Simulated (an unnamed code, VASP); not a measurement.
**Two plane-wave programs on Pd2PtS3**

Contents of INCAR:

```
SYSTEM = Pd2PtS3
PREC     = Accurate       ! precision mode
ENCUT    = 600            ! plane-wave cutoff, eV
EDIFF    = 1E-7           ! SCF threshold, eV
ISMEAR   = 0              ! smearing method
SIGMA    = 0.1            ! smearing width, eV
LREAL    = .False.        ! projectors in reciprocal space
LASPH    = .True.         ! aspherical terms in the spheres
NELM     = 60             ! most SCF steps
ALGO     = Normal         ! electronic algorithm
ISIF     = 3              ! what is computed and relaxed
LWAVE    = .False.        ! write WAVECAR
LCHARG   = .False.        ! write CHGCAR
GGA      = PE             ! functional
IBRION   = 2              ! ionic algorithm
NSW      = 90             ! ionic steps
EDIFFG   = -0.04          ! ionic threshold
```

KPOINTS

```
regular mesh
0
Gamma
  6 6 4
  0 0 0
```

Contents of POSCAR:

```
Pd2PtS3
1.0
    4.7404919895      0.0000000000      0.0000000000
   -2.3702459948      4.1053864894      0.0000000000
    0.0000000000      0.0000000000      4.8723793012
Pd Pt S
2 1 3
Direct
    0.3333333333      0.6666666667      0.5000000000
    0.6666666667      0.3333333333      0.5000000000
    0.0000000000      0.0000000000      0.5000000000
    0.3333333333      0.6666666667      0.0000000000
    0.6666666667      0.3333333333      0.0000000000
    0.0000000000      0.0000000000      0.0000000000
```

Input for the unnamed code:

```yaml
crystal:
  lattice:
    - [4.7404919895, 0.0, 0.0]
    - [-2.3702459948, 4.1053864894, 0.0]
    - [0.0, 0.0, 4.8723793012]
  atoms:
    - { symbol: Pd, position: [0.3333333333, 0.6666666667, 0.5] }
    - { symbol: Pd, position: [0.6666666667, 0.3333333333, 0.5] }
    - { symbol: Pt, position: [0.0, 0.0, 0.5] }
    - { symbol: S, position: [0.3333333333, 0.6666666667, 0.0] }
    - { symbol: S, position: [0.6666666667, 0.3333333333, 0.0] }
    - { symbol: S, position: [0.0, 0.0, 0.0] }
basis:
  ecutwfc: 420
kpoints:
  mp_grid: { grid: [6, 6, 4] }
hamiltonian:
  xc: pbe
scf:
  occupations: { method: gaussian, width: 0.1 }
  lower_state_search: "off"
output:
  forces: true
  stress: true
  eigenvalues: true
relax:
  adjacent_minimum: "off"
  f_tol: 0.04
  max_steps: 70
  cell: { stress_tol: 0.4 }
```

Alike in both runs: task relaxation of cell and atoms; functional PBE; k mesh 6 × 6 × 4; occupations gaussian, width 0.1 eV; no spin polarisation.

|  | VASP | unnamed code |
| --- | --- | --- |
| version | VASP 6.6.1 | unnamed code |
| potentials or method | VASP PAW PBE potentials, release 64 (Pd, Pt, S) | scalar-relativistic, plane waves, PAW |
| plane-wave cutoff (eV) | 600 | 420 |
| valence electrons in the cell | 48 | 72 |

The unnamed code gave:

| Quantity | Value |
| --- | --- |
| gap on the k mesh at the Fermi level, each at its own relaxed structure (eV) | none |
| relaxed volume (Å³/atom) | 16.15 |
| relaxed length of the cell vector where the two differ most in proportion (Å) | 4.895 |

Q: Which values does VASP return?

A: gap on the k mesh at the Fermi level, each at its own relaxed structure (eV): none; relaxed volume (Å³/atom): 16.12; relaxed length of the cell vector where the two differ most in proportion (Å): 4.889.

A gap of «none» marks a metal or a gap that the smearing closes. VASP's potentials hold 48 valence electrons a cell and the unnamed code's 72, so a difference there can come from the potentials and not from the codes.

Neither program's run includes spin-orbit coupling. Noted on VASP's run: too few bands were computed for a metal, which touches its energy and stress.

How long it took:

- unnamed code: 33 s of wall time on 1 thread of an Arm Neoverse V2, started by `dft run input.yaml --threads 1 --pin off --max-ram 2560MiB --backend cpu --events-out ev --progress --plain --runs-dir out`.

Each run was timed once on a shared host, so it is rough. The unnamed code's time covers its whole relaxation, of 6 steps. The unnamed code was a development build.
